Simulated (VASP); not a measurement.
# Cd3HgO4 (P4/mmm) in VASP: notebook, part 2 of 2

VASP 6.6.1. The steps go on from the part before.

**5. Single point, PBE**

File INCAR:

```
ALGO = Normal
EDIFF = 1E-6
ENCUT = 600
GGA = PE
GGA_COMPAT = F
ISIF = 2
ISMEAR = -1
LASPH = T
LCHARG = F
LREAL = F
LWAVE = F
NBANDS = 46
NELM = 120
PREC = Accurate
SIGMA = 0.15
```

File KPOINTS:

```
k-points
0
Gamma
  12 12 4
```

File POSCAR:

```
Cd3HgO4
1.0
    3.3913979023      0.0000000000      0.0000000000
    0.0000000000      3.3913979023      0.0000000000
    0.0000000000      0.0000000000      9.6794539216
Cd Hg O
3 1 4
Direct
    0.0000000000      0.0000000000      0.7466334766
    0.0000000000      0.0000000000      0.2533665234
    0.5000000000      0.5000000000      0.5000000000
    0.5000000000      0.5000000000      0.0000000000
    0.0000000000      0.0000000000      0.0000000000
    0.5000000000      0.5000000000      0.2567702837
    0.0000000000      0.0000000000      0.5000000000
    0.5000000000      0.5000000000      0.7432297163
```

Potentials or basis: VASP PAW PBE potentials, release 64 (Cd, Hg, O).

Command:

```bash
$ cat potpaw_PBE.64/Cd/POTCAR potpaw_PBE.64/Hg/POTCAR potpaw_PBE.64/O/POTCAR > POTCAR
$ mpirun -np 1 vasp_std > vasp.out
```

OUTCAR:

```text
EDIFF = 1E-6
   ENCUT = 600
   GGA = PE
   ISIF = 2
   ISMEAR = -1
   LASPH = T
   LREAL = F
   NELM = 120
   PREC = Accurate

 ion  position               nearest neighbor table
   1  0.000  0.000  0.747-   7 2.39   8 2.40   8 2.40   8 2.40   8 2.40   5 2.45   3 3.38   3 3.38
                             3 3.38   3 3.38   4 3.43   4 3.43   4 3.43   4 3.43
   2  0.000  0.000  0.253-   7 2.39   6 2.40   6 2.40   6 2.40   6 2.40   5 2.45   3 3.38   3 3.38
                             3 3.38   3 3.38   4 3.43   4 3.43   4 3.43   4 3.43
   3  0.500  0.500  0.500-   6 2.35   8 2.35   7 2.40   7 2.40   7 2.40   7 2.40   2 3.38   2 3.38
                             1 3.38   2 3.38   1 3.38   1 3.38   2 3.38   1 3.38
   4  0.500  0.500  0.000-   5 2.40   5 2.40   5 2.40   5 2.40   8 2.49   6 2.49   2 3.43   2 3.43
                             1 3.43   2 3.43   1 3.43   1 3.43   2 3.43   1 3.43
   5  0.000  0.000  0.000-   4 2.40   4 2.40   4 2.40   4 2.40   1 2.45   2 2.45
   6  0.500  0.500  0.257-   3 2.35   2 2.40   2 2.40   2 2.40   2 2.40   4 2.49
   7  0.000  0.000  0.500-   1 2.39   2 2.39   3 2.40   3 2.40   3 2.40   3 2.40
   8  0.500  0.500  0.743-   3 2.35   1 2.40   1 2.40   1 2.40   1 2.40   4 2.49
[... 206 lines left out ...]
      1     -15.5211      2.00000
      2     -15.1310      2.00000
      3     -14.9884      2.00000
      4     -14.7599      2.00000
      5      -5.3163      2.00000
      6      -5.2348      2.00000
[... 1165 lines left out ...]
     45      10.5806      0.00000
     46      10.6833      0.00000

 [... further k-points ...]

------------------------ aborting loop because EDIFF is reached ----------------------------------------

  FORCE on cell =-STRESS in cart. coord.  units (eV):
  Direction    XX          YY          ZZ          XY          YZ          ZX
  --------------------------------------------------------------------------------------
  -------------------------------------------------------------------------------------
  Total        0.6618408      0.6618408      0.6005865      0.0000000      0.0000000      0.0000000
  in kB        9.5247980      9.5247980      8.6432638      0.0000000      0.0000000      0.0000000
  external PRESSURE =       9.2309533 kB  Pullay stress =       0.0000000 kB

 VOLUME and BASIS-vectors are now :
 -----------------------------------------------------------------------------
  energy-cutoff  :      600.00
  volume of cell :      111.33
      direct lattice vectors                 reciprocal lattice vectors
     3.391397902  0.000000000  0.000000000     0.294863661  0.000000000  0.000000000
     0.000000000  3.391397902  0.000000000     0.000000000  0.294863661  0.000000000
     0.000000000  0.000000000  9.679453922     0.000000000  0.000000000  0.103311613

 POSITION                                       TOTAL-FORCE (eV/Angst)
 -----------------------------------------------------------------------------------
      0.00000      0.00000      7.22700        -0.000000     -0.000000      0.015199
      0.00000      0.00000      2.45245         0.000000      0.000000     -0.015199
      1.69570      1.69570      4.83973         0.000000      0.000000      0.000000
      1.69570      1.69570      0.00000         0.000000      0.000000      0.000000
      0.00000      0.00000      0.00000         0.000000      0.000000      0.000000
      1.69570      1.69570      2.48540         0.000000     -0.000000     -0.013261
      0.00000      0.00000      4.83973         0.000000      0.000000      0.000000
      1.69570      1.69570      7.19406         0.000000      0.000000      0.013261
 -----------------------------------------------------------------------------------
    total drift:                                0.000000      0.000000     -0.000000

  FREE ENERGIE OF THE ION-ELECTRON SYSTEM (eV)
  ---------------------------------------------------
  free  energy   TOTEN  =       -28.5555593621 eV

  energy  without entropy=      -28.4971844634  energy(sigma->0) =      -28.52637191
```

stdout:

```text
POSCAR found type information on POSCAR CdHgO
 POSCAR found :  3 types and       8 ions
 scaLAPACK will be used
 LDA part: xc-table for (Slater+PW92), standard interpolation
 POSCAR, INCAR and KPOINTS ok, starting setup
 FFT: planning ... GRIDC
 FFT: planning ... GRID_SOFT
 FFT: planning ... GRID
 WAVECAR not read
 entering main loop
```

It took 11 min on 1 thread of Oxide Virtual Turin-like, shared host; peak memory 0.52 GiB.

What came out:

```yaml
Free_energy: -28.5556 eV
Pressure: 0.9 GPa
Largest_force: 0.015 eV/Å
Band_gap_on_the_k_mesh: zero (bands 36 and 37 overlap by 1.46 eV)
```

Forces on the atoms (eV/Å):
```
Cd   0.000  0.000  0.015
Cd   0.000  0.000 -0.015
Cd   0.000  0.000  0.000
Hg   0.000  0.000  0.000
O    0.000  0.000  0.000
O    0.000  0.000 -0.013
O    0.000  0.000  0.000
O    0.000  0.000  0.013
```

Stress tensor (GPa, compression positive):
```
0.95 0.00 0.00
0.00 0.95 0.00
0.00 0.00 0.86
```

Caveat: spin-orbit coupling is left out, which moves the levels of the heavy elements.

**6. Overview**

```tsv
cell	k mesh	smearing	gap on the mesh (eV)	pressure (GPa)	largest force (eV/Å)
a = 3.389, b = 3.389, c = 9.690 Å, 8 atoms, atomic positions A	6 × 6 × 2	gaussian 0.1 eV	none	0.9	0.05
a = 3.389, b = 3.389, c = 9.690 Å, 8 atoms, atomic positions A	12 × 12 × 4	gaussian 0.1 eV	none	0.9	0.02
a = 3.391, b = 3.391, c = 9.679 Å, 8 atoms, atomic positions B	12 × 12 × 4	fermi-dirac 0.15 eV	none	0.9	0.02
```

Alike in all rows: task single point; level PBE; potentials or basis VASP PAW PBE potentials, release 64 (Cd, Hg, O); no spin polarisation; cutoff (eV) 600.

Caveats: spin-orbit coupling is left out, which moves the levels of the heavy elements.

Absolute energies hang on the potentials; compare differences alone.
